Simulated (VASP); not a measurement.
## Hg2S: single point with PBEsol

Hg2S:

```xyz
3
Lattice="3.8736 0.0000 0.0000 -1.9368 3.3546 0.0000 0.0000 0.0000 5.8465" Properties=species:S:1:pos:R:3 pbc="T T T"
Hg    1.9368    1.1182    3.5937
Hg    0.0000    2.2364    5.3154
S     0.0000    2.2364    2.0657
```

This cell differs from its parent crystal: Cd replaced by Hg, lengths x 0.963, strained.

| Item | Value |
| --- | --- |
| Program | VASP 6.6.1 |
| Task | single point |
| Functional | PBEsol |
| Potentials or basis | VASP PAW PBE potentials, release 64 (Hg, S) |
| Cutoff | 500 eV |
| k mesh | 6 × 6 × 4 |
| Occupations | gaussian, width 0.1 eV |
| Spin | no spin polarisation |

```yaml
Pressure: -1.1 GPa
Largest_force: 1.304 eV/Å
Band_gap_on_the_k_mesh: zero (bands 15 and 16 overlap by 0.04 eV)
```

Forces in eV/Å, atoms in the order of the input:
```
Hg   0.000  0.000 -1.249
Hg   0.000  0.000  1.304
S    0.000  0.000 -0.055
```

Stress tensor (GPa, compression positive):
```
 0.70  0.00  0.00
 0.00  0.70  0.00
 0.00  0.00 -4.56
```

Levels at points of the mesh, in eV from the Fermi level:
| k point | band 12 | band 13 | band 14 | band 15 | band 16 | band 17 | band 18 | band 19 |
| --- | --- | --- | --- | --- | --- | --- | --- | --- |
| (0.00, 0.00, 0.00) | -5.44 | -3.88 | -0.08 | -0.08 | 3.12 | 5.24 | 7.58 | 7.58 |
| (0.50, 0.00, 0.00) | -4.40 | -2.69 | -2.23 | -0.99 | 0.27 | 2.99 | 5.65 | 5.95 |
| (0.00, 0.00, 0.50) | -5.46 | -0.33 | 0.00 | 0.00 | 0.56 | 5.50 | 7.00 | 7.00 |
| (0.50, 0.00, 0.50) | -3.87 | -3.69 | -1.50 | -0.59 | 1.57 | 3.06 | 4.57 | 5.47 |

Run time: 29 s on 1 thread of Intel Xeon 8481C, with other jobs on the host, peak memory 0.19 GiB.

Caveat: the cell differs from its parent crystal (Cd replaced by Hg, lengths x 0.963, strained); the stress differs along the axes, from -5 to 1 GPa; semilocal functionals underestimate gaps, and a narrow one can read as zero; the PAW data sets were made with another functional, which shifts forces and pressure a little; spin-orbit coupling is left out, which moves the levels of the heavy elements.
